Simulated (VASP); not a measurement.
Here is a VASP 6.6.1 calculation.

Contents of INCAR:

```
SYSTEM = BeCd4Te
PREC = Accurate
ENCUT = 600
EDIFF = 1E-6
ISMEAR = 0
SIGMA = 0.2
LREAL = .False.
LASPH = .True.
NELM = 120
ALGO = Normal
ISIF = 2
LWAVE = .False.
LCHARG = .False.
GGA = PE
NBANDS = 37
GGA_COMPAT = .False.
```

The input KPOINTS:

```
regular mesh
0
Gamma
  4 4 4
  0 0 0
```

POSCAR

```
BeCd4Te
1.0
    0.0000000000      4.1519641697      4.1519641697
    4.1519641697      0.0000000000      4.1519641697
    4.1519641697      4.1519641697      0.0000000000
Be Cd Te
1 4 1
Direct
    0.2500000000      0.2500000000      0.2500000000
    0.8758607238      0.3724178286      0.8758607238
    0.8758607238      0.8758607238      0.3724178286
    0.8758607238      0.8758607238      0.8758607238
    0.3724178286      0.8758607238      0.8758607238
    0.5000000000      0.5000000000      0.5000000000
```

Potentials or basis: VASP PAW PBE potentials, release 64 (Be, Cd, Te).

The run is started by

```console
$ cat potpaw_PBE.64/Be/POTCAR potpaw_PBE.64/Cd/POTCAR potpaw_PBE.64/Te/POTCAR > POTCAR
$ mpirun -np 1 vasp_std > vasp.out
```

Task: Estimate the band gap on the k mesh.

Result: Zero (bands 28 and 29 overlap by 1.62 eV).

Task: Predict the largest force.

Result: 0.017 eV/Å.

Task: Predict the pressure.

Result: -0.1 GPa.

Forces on the atoms (eV/Å):
```
Be   0.000  0.000  0.000
Cd  -0.010  0.010 -0.010
Cd  -0.010 -0.010  0.010
Cd   0.010  0.010  0.010
Cd   0.010 -0.010 -0.010
Te   0.000  0.000  0.000
```

Caveat: spin-orbit coupling is left out, which moves the levels of the heavy elements.

The PBE single point behind this (6 atoms in its input) took 59 s of wall time on one MPI rank of Intel Xeon 8481C. The host was shared, so the time is rough.
